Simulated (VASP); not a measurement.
# BaTiO3 in VASP: single point with PBE

Aim: the single point of BaTiO3 with PBE.

Everything below comes from runs of VASP 6.6.1. Logs are shortened: lines on timing, memory, paths and dates and some standing lists are left out, and cuts for length are marked.

**1. The cell of the first run**

The typed cell holds 10 atoms: a = 4.059 Å, b = 5.727 Å, c = 5.757 Å, α = 90.00°, β = 90.42°, γ = 90.00°.

**2. Single point, PBE**

INCAR reads:

```
ALGO = Normal
EDIFF = 1E-6
ENCUT = 520
GGA = PE
ISIF = 2
ISMEAR = 0
LASPH = T
LCHARG = F
LREAL = F
LWAVE = F
NBANDS = 51
NELM = 80
PREC = Accurate
SIGMA = 0.05
```

KPOINTS reads:

```
k-points
0
Gamma
  6 4 4
```

POSCAR reads:

```
BaTiO3
1.0
   -4.0587205039     -0.0106008092      0.0105787941
    0.0000220151      4.0497326583      4.0494521199
    0.0211796034      4.0711454183     -4.0708648799
Ba Ti O
2 2 6
Direct
    0.4908464142      0.5000067111      0.0092532247
    0.4908458690      0.0000122966      0.5092468166
    0.9766569022      0.0000183077      0.0235378702
    0.9766595888      0.5000175349      0.5235381734
    0.5178729145     -0.0000038446     -0.0074076869
    0.5178751578      0.4999976466      0.4925935179
    1.0073068150      0.7446345005      0.7373050912
    1.0073035896      0.2446364573      0.2373067204
    0.0073166874      0.7553401804      0.2373140423
    0.0073160614      0.2553402096      0.7373122302
```

Potentials or basis: VASP PAW PBE potentials, release 64 (Ba_sv, Ti_sv, O).

The run is started by

```sh
$ cat potpaw_PBE.64/Ba_sv/POTCAR potpaw_PBE.64/Ti_sv/POTCAR potpaw_PBE.64/O/POTCAR > POTCAR
$ mpirun -np 1 vasp_std > vasp.out
```

OUTCAR:

```text
EDIFF = 1E-6
   ENCUT = 520
   GGA = PE
   ISIF = 2
   ISMEAR = 0
   LASPH = T
   LREAL = F
   NELM = 80
   PREC = Accurate

 ion  position               nearest neighbor table
   1  0.491  0.500  0.009-   6 2.78   9 2.78   8 2.78   8 2.87   9 2.87   7 2.87   5 2.87  10 2.87
                             5 2.87   7 2.98  10 2.98   6 2.98   4 3.43   4 3.48   3 3.48   3 3.48
   2  0.491  0.000  0.509-   5 2.78  10 2.78   7 2.78  10 2.87   7 2.87   8 2.87   6 2.87   9 2.87
                             6 2.87   8 2.98   9 2.98   5 2.98   3 3.43   3 3.48   4 3.48   4 3.48
   3  0.977  0.000  0.024-   8 1.87   9 1.87   5 1.87   5 2.21  10 2.21   7 2.21   2 3.43   2 3.48
                             1 3.48   1 3.48   1 3.54   1 3.54   2 3.55   2 3.64
   4  0.977  0.500  0.524-   7 1.87  10 1.87   6 1.87   6 2.21   9 2.21   8 2.21   1 3.43   1 3.48
                             2 3.48   2 3.48   2 3.54   2 3.54   1 3.55   1 3.64
   5  0.518  1.000  0.993-   3 1.87   3 2.21   2 2.78   1 2.87   1 2.87   2 2.98
   6  0.518  0.500  0.493-   4 1.87   4 2.21   1 2.78   2 2.87   2 2.87   1 2.98
   7  0.007  0.745  0.737-   4 1.87   3 2.21   2 2.78   2 2.87   1 2.87   1 2.98
   8  0.007  0.245  0.237-   3 1.87   4 2.21   1 2.78   1 2.87   2 2.87   2 2.98
   9  0.007  0.755  0.237-   3 1.87   4 2.21   1 2.78   1 2.87   2 2.87   2 2.98
  10  0.007  0.255  0.737-   4 1.87   3 2.21   2 2.78   2 2.87   1 2.87   1 2.98

  LATTYP: Found a triclinic cell.
 ALAT       =     8.1209339826
 B/A-ratio  =     0.7052130327
 C/A-ratio  =     0.8643912113
 COS(alpha) =     0.0000521654
 COS(beta)  =     0.5784723635
 COS(gamma) =     0.7052620260

  Lattice vectors:

 A1 = (  -0.0212016185,  -8.1208780766,   0.0214127600)
 A2 = (  -0.0000220151,  -4.0497326583,  -4.0494521199)
 A3 = (   4.0375409005,  -4.0605446091,   4.0602860858)

Analysis of symmetry for initial positions (statically):
=====================================================================
 Subroutine PRICEL returns:
 Original cell was already a primitive cell.

 Routine SETGRP: Setting up the symmetry group for a
 triclinic supercell.

 Subroutine GETGRP returns: Found  1 space group operations
 (whereof  1 operations were pure point group operations)
 out of a pool of  2 trial point group operations.

The static configuration has the point symmetry C_1 .

Analysis of symmetry for dynamics (positions and initial velocities):
=====================================================================
 Subroutine PRICEL returns:
 Original cell was already a primitive cell.

 Routine SETGRP: Setting up the symmetry group for a
 triclinic supercell.

 Subroutine GETGRP returns: Found  1 space group operations
 (whereof  1 operations were pure point group operations)
 out of a pool of  2 trial point group operations.

The dynamic configuration has the point symmetry C_1 .

 Subroutine INISYM returns: Found  1 space group operations
 (whereof  1 operations are pure point group operations),
 and found     1 'primitive' translations

----------------------------------------------------------------------------------------

                                     Primitive cell

  volume of cell :     133.8216

  direct lattice vectors                    reciprocal lattice vectors
    -4.058720504 -0.010600809  0.010578794    -0.246386410  0.000641566 -0.000640271
     0.000022015  4.049732658  4.049452120    -0.000000648  0.123464964  0.123473469
     0.021179603  4.071145418 -4.070864880    -0.000640919  0.122817205 -0.122825710

  length of vectors
     4.058748134  5.726988482  5.757309655     0.246388077  0.174611841  0.173696954

  position of ions in fractional coordinates (direct lattice)
     0.490846414  0.500006711  0.009253225
     0.490845869  0.000012297  0.509246817
     0.976656902  0.000018308  0.023537870
     0.976659589  0.500017535  0.523538173
     0.517872915  0.999996155  0.992592313
     0.517875158  0.499997647  0.492593518
     0.007306815  0.744634500  0.737305091
     0.007303590  0.244636457  0.237306720
     0.007316687  0.755340180  0.237314042
     0.007316061  0.255340210  0.737312230

  ion indices of the primitive-cell ions
   primitive index   ion index
                 1           1
                 2           2
                 3           3
                 4           4
                 5           5
                 6           6
                 7           7
                 8           8
                 9           9
                10          10

----------------------------------------------------------------------------------------

 KPOINTS: k-points

Automatic generation of k-mesh.
 Grid dimensions read from file:
 generate k-points for:    6    4    4

 Generating k-lattice:

  Cartesian coordinates                     Fractional coordinates (reciprocal lattice)
    -0.041064402  0.000106928 -0.000106712     0.166666667  0.000000000 -0.000000000
    -0.000000162  0.030866241  0.030868367     0.000000000  0.250000000 -0.000000000
    -0.000160230  0.030704301 -0.030706428    -0.000000000  0.000000000  0.250000000

  Length of vectors
     0.041064680  0.043652960  0.043424239

  Shift w.r.t. Gamma in fractional coordinates (k-lattice)
     0.000000000  0.000000000  0.000000000

 Subroutine IBZKPT returns following result:
 ===========================================

 Found     52 irreducible k-points:

 Following reciprocal coordinates:
            Coordinates               Weight
  0.000000  0.000000  0.000000      1.000000
  0.166667  0.000000  0.000000      2.000000
  0.333333 -0.000000  0.000000      2.000000
  0.500000 -0.000000  0.000000      1.000000
 -0.000000  0.250000 -0.000000      2.000000
  0.166667  0.250000 -0.000000      2.000000
[... 16 lines left out ...]
  0.333333  0.250000  0.250000      2.000000
  0.500000  0.250000  0.250000      2.000000
 [... further k-points ...]
   k-points           NKPTS =     52   k-points in BZ     NKDIM =     52   number of bands    NBANDS=     51
   number of dos      NEDOS =    301   number of ions     NIONS =     10
   total plane-waves  NPLWV =  69120
   dimension x,y,z NGX =    30 NGY =   48 NGZ =   48
   dimension x,y,z NGXF=    60 NGYF=   96 NGZF=   96
   ions per type =               2   2   6
   NGX,Y,Z   is equivalent  to a cutoff of  12.29, 13.93, 13.86 a.u.
   NGXF,Y,Z  is equivalent  to a cutoff of  24.58, 27.87, 27.72 a.u.
 SYSTEM =  unknown system
   PREC   = accura    normal or accurate (medium, high low for compatibility)
   ISTART =      0    job   : 0-new  1-cont  2-samecut
   ICHARG =      2    charge: 1-file 2-atom 10-const
   ISPIN  =      1    spin polarized calculation?
   LNONCOLLINEAR =      F non collinear calculations
   LSORBIT =      F    spin-orbit coupling
   LASPH  =      T    aspherical Exc in radial PAW
   ENCUT  =  520.0 eV  38.22 Ry    6.18 a.u.   7.55 10.65 10.70*2*pi/ulx,y,z
   NELM   =     80;   NELMIN=  2; NELMDL= -5     # of ELM steps
   EDIFF  = 0.1E-05   stopping-criterion for ELM
   LREAL  =      F    real-space projection
   EDIFFG = 0.1E-04   stopping-criterion for IOM
   NSW    =      0    number of steps for IOM
   IBRION =     -1    ionic relax: 0-MD 1-quasi-New 2-CG
   NFREE  =      0    steps in history (QN), initial steepest desc. (CG)
   ISIF   =      2    stress and relaxation
   ISYM   =      2    0-nonsym 1-usesym 2-fastsym
   POTIM  = 0.5000    time-step for ionic-motion
   TEBEG  =    0.0;   TEEND  =   0.0 temperature during run
   PSTRESS=    0.0 pullay stress
   NELECT =      80.0000    total number of electrons
   NUPDOWN=      -1.0000    fix difference up-down
   EMIN   =  10.00;   EMAX   =-10.00  energy-range for DOS
   EFERMI =   0.00;   METHOD = LEGACY
   ISMEAR =     0;   SIGMA  =   0.05  broadening in eV -4-tet -1-fermi 0-gaus
   EFERMI_NEDOS =   21; number of points for ismear=-14 and -15
   IALGO  =     38    algorithm
   IMIX   =      4    mixing-type and parameters
     AMIX     =   0.40;   BMIX     =  1.00
     AMIX_MAG =   1.60;   BMIX_MAG =  1.00
  volume/ion in A,a.u.               =      13.38        90.31
  Fermi-wavevector in a.u.,A,eV,Ry     =   1.379101  2.606123 25.877189  1.901920
  Thomas-Fermi vector in A             =   2.504102
   LORBIT       =      0    0 simple, 1 ext, 2 COOP (PROOUT), +10 PAW based schemes
   GGA     = PE    functional components
   LHFCALC =     F    Hartree Fock is set to
   AEXX    =    0.0000 exact exchange contribution
   IVDW    =     0    specifies the selected vdW correction
   LEPSILON=     F    determine dielectric tensor
   LRPA    =     F    only Hartree local field effects (RPA)
 non-spin polarized calculation
 Gauss-broadening in eV      SIGMA  =   0.05
  energy-cutoff  :      520.00
  volume of cell :      133.82
 maximum number of plane-waves:      3632
   NGX = 15   NGY = 21   NGZ = 21

 number of electron      80.0000005 magnetization

 Free energy of the ion-electron system (eV)
  ---------------------------------------------------
  ext. energy  EPLUGINS =         0.00000000
  ---------------------------------------------------
  free energy    TOTEN  =       -80.10949864 eV

  energy without entropy =      -80.10949864  energy(sigma->0) =      -80.10949864

 E-fermi :   3.8060     XC(G=0): -11.0077

 val. band max:        3.4287839380   @ k =   0.5000  -0.0000   0.0000
 cond. band min:       6.0119421848   @ k =   0.0000   0.0000   0.0000
 fundamental gap:      2.5831582467
 Fermi energy:         3.8060468301

 k-point     1 :       0.0000    0.0000    0.0000
  band No.  band energies     occupation
      1     -52.8618      2.00000
      2     -52.8602      2.00000
      3     -29.1577      2.00000
      4     -29.1564      2.00000
      5     -29.1177      2.00000
      6     -29.1158      2.00000
[... 43 lines left out ...]
     50       8.4897      0.00000
     51       8.4940      0.00000

 k-point     2 :       0.1667    0.0000    0.0000
  band No.  band energies     occupation
      1     -52.8616      2.00000
      2     -52.8600      2.00000
      3     -29.1572      2.00000
      4     -29.1559      2.00000
      5     -29.1267      2.00000
      6     -29.1228      2.00000
[... 43 lines left out ...]
     50       8.9804      0.00000
     51       8.9855      0.00000

 k-point     3 :       0.3333   -0.0000    0.0000
  band No.  band energies     occupation
      1     -52.8612      2.00000
      2     -52.8596      2.00000
      3     -29.1562      2.00000
      4     -29.1549      2.00000
      5     -29.1483      2.00000
      6     -29.1437      2.00000
[... 43 lines left out ...]
     50       9.8896      0.00000
     51      10.1248      0.00000
[... 1027 lines left out ...]
 k-point    23 :       0.3333    0.2500    0.2500
  band No.  band energies     occupation
      1     -52.8608      2.00000
      2     -52.8600      2.00000
      3     -29.1567      2.00000
      4     -29.1472      2.00000
      5     -29.1447      2.00000
      6     -29.1366      2.00000
[... 43 lines left out ...]
     50      10.3902      0.00000
     51      10.3941      0.00000

 k-point    24 :       0.5000    0.2500    0.2500
  band No.  band energies     occupation
      1     -52.8606      2.00000
      2     -52.8598      2.00000
      3     -29.1577      2.00000
      4     -29.1564      2.00000
      5     -29.1549      2.00000
      6     -29.1361      2.00000
[... 43 lines left out ...]
     50      10.6234      0.00000
     51      10.8755      0.00000

 [... further k-points ...]
[... 5 lines left out ...]
  --------------------------------------------------------------------------------------
  -------------------------------------------------------------------------------------
  Total        1.3208794      1.3230883      1.3231640     -0.0215323      0.0217108      0.0214530
  in kB       15.8142117     15.8406580     15.8415640     -0.2577949      0.2599320      0.2568457
  external PRESSURE =      15.8321446 kB  Pullay stress =       0.0000000 kB

 VOLUME and BASIS-vectors are now :
 -----------------------------------------------------------------------------
  energy-cutoff  :      520.00
  volume of cell :      133.82
      direct lattice vectors                 reciprocal lattice vectors
    -4.058720504 -0.010600809  0.010578794    -0.246386410  0.000641566 -0.000640271
     0.000022015  4.049732658  4.049452120    -0.000000648  0.123464964  0.123473469
     0.021179603  4.071145418 -4.070864880    -0.000640919  0.122817205 -0.122825710

 POSITION                                       TOTAL-FORCE (eV/Angst)
 -----------------------------------------------------------------------------------
     -1.99200      2.05736      1.99228        -0.024962     -0.025120      0.025321
     -1.98142      2.06806     -2.06783        -0.024982     -0.025168      0.024894
     -3.96348      0.08555     -0.08541        -0.052196     -0.052869      0.052358
     -3.95289      4.14598     -0.09612        -0.052199     -0.052536      0.052609
     -2.08086      8.08521      0.01421         0.053545      0.012063     -0.011955
     -2.09147      4.02479      0.02491         0.053689      0.011937     -0.011949
     -0.01402      6.01717      0.01397         0.011785      0.054110     -0.011848
     -0.02461      1.95674      0.02468         0.011746      0.053762     -0.011848
     -0.02465      4.02499      2.09272         0.011805      0.011904     -0.053567
     -0.01407      4.03569     -1.96743         0.011768      0.011917     -0.054014
 -----------------------------------------------------------------------------------
    total drift:                               -0.001397     -0.000345      0.000345

  FREE ENERGIE OF THE ION-ELECTRON SYSTEM (eV)
  ---------------------------------------------------
  free  energy   TOTEN  =       -80.1094986379 eV

  energy  without entropy=      -80.1094986379  energy(sigma->0) =      -80.10949864
```

Wall time 5.7 min (1 thread of Oxide Virtual Turin-like, shared host); peak memory 0.41 GiB.

What came out:

```
Free energy            : -80.1095 eV
Pressure               : 1.6 GPa
Largest force          : 0.091 eV/Å
Band gap on the k mesh : 2.58 eV
```

Forces in eV/Å, atoms in the order of the input:
```
Ba  -0.025 -0.025  0.025
Ba  -0.025 -0.025  0.025
Ti  -0.052 -0.053  0.052
Ti  -0.052 -0.053  0.053
O    0.054  0.012 -0.012
O    0.054  0.012 -0.012
O    0.012  0.054 -0.012
O    0.012  0.054 -0.012
O    0.012  0.012 -0.054
O    0.012  0.012 -0.054
```

Caveat: spin-orbit coupling is left out, which moves the levels of the heavy elements. A k mesh can miss the band edges.
